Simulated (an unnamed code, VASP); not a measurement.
## One calculation of VSiPt3, two programs

The input INCAR:

```
SYSTEM = VSiPt3
  PREC = Accurate
  ENCUT = 600
  EDIFF = 1E-6
  ISMEAR = 0
  SIGMA = 0.1
  LREAL = .False.
  LASPH = .True.
  NELM = 150
  ALGO = Normal
  ISIF = 3
  LWAVE = .False.
  LCHARG = .False.
  ISPIN = 2
  MAGMOM = 2.75 0 0 0 0
  LORBIT = 11
  LMAXMIX = 4
  GGA = PE
  IBRION = 2
  NSW = 90
  EDIFFG = -0.04
```

Contents of KPOINTS:

```
regular mesh
0
Gamma
  4 4 4
  0 0 0
```

Contents of POSCAR:

```
VSiPt3
1.0
    4.1133087574      0.0000000000      0.0000000000
    0.0000000000      4.1133087574      0.0000000000
    0.0000000000      0.0000000000      4.1133087574
V Si Pt
1 1 3
Direct
    0.0000000000      0.0000000000      0.0000000000
    0.5000000000      0.5000000000      0.5000000000
    0.0000000000      0.5000000000      0.5000000000
    0.5000000000      0.0000000000      0.5000000000
    0.5000000000      0.5000000000      0.0000000000
```

Input for the unnamed code:

```yaml
crystal:
  lattice:
    - [4.1133087574, 0.0, 0.0]
    - [0.0, 4.1133087574, 0.0]
    - [0.0, 0.0, 4.1133087574]
  atoms:
    - { symbol: V, position: [0.0, 0.0, 0.0], spin: 2.75 }
    - { symbol: Si, position: [0.5, 0.5, 0.5] }
    - { symbol: Pt, position: [0.0, 0.5, 0.5] }
    - { symbol: Pt, position: [0.5, 0.0, 0.5] }
    - { symbol: Pt, position: [0.5, 0.5, 0.0] }
basis:
  ecutwfc: 420
kpoints:
  mp_grid: { grid: [4, 4, 4] }
hamiltonian:
  xc: pbe
scf:
  occupations: { method: gaussian, width: 0.1 }
  lower_state_search: "off"
output:
  forces: true
  stress: true
  eigenvalues: true
  populations: true
magnetization:
  spin_polarized: true
relax:
  adjacent_minimum: "off"
  f_tol: 0.04
  max_steps: 70
  cell: { stress_tol: 0.4 }
```

Alike in both runs: task relaxation of cell and atoms; functional PBE; k mesh 4 × 4 × 4; occupations gaussian, width 0.1 eV; collinear spin.

|  | VASP | unnamed code |
| --- | --- | --- |
| version | VASP 6.6.1 | unnamed code |
| potentials or method | VASP PAW PBE potentials, release 64 (V_sv, Si, Pt), cutoff 600 eV | scalar-relativistic, plane waves, PAW |
| valence electrons in the cell | 47 | 71 |

VASP gave:

| Item | Value |
| --- | --- |
| gap on the k mesh at the Fermi level, each at its own relaxed structure (eV) | none |
| net moment per atom (μB) | 0.63 |
| size of the moment on the site where the two differ most (μB) | 2.58 |
| relaxed volume (Å³/atom) | 18.29 |
| relaxed length of the cell vector where the two differ most in proportion (Å) | 4.506 |

Q: What did the unnamed code give for the same quantities?

A: gap on the k mesh at the Fermi level, each at its own relaxed structure (eV): none; net moment per atom (μB): 0.63; size of the moment on the site where the two differ most (μB): 2.73; relaxed volume (Å³/atom): 18.27; relaxed length of the cell vector where the two differ most in proportion (Å): 4.504.

Site moments also hang on the region over which each program counts them. A gap of «none» marks a metal or a gap that the smearing closes. VASP's potentials hold 47 valence electrons a cell and the unnamed code's 71, so a difference there can come from the potentials and not from the codes.

The k mesh is coarse, so the values compare programs but aren't converged. Spin-orbit coupling is off throughout. Noted on VASP's run: the volume moved by over 15 %.

How long it took:

- unnamed code: 37 s of wall time on 1 thread of an Arm Neoverse V2, started by `dft run input.yaml --threads 1 --pin off --max-ram 2560MiB --backend cpu --events-out ev --progress --plain --runs-dir out`.

Each time is that of a single run on a host shared with other jobs, which can slow it. The unnamed code's time covers its whole relaxation, of 8 steps. The unnamed code was a development build.
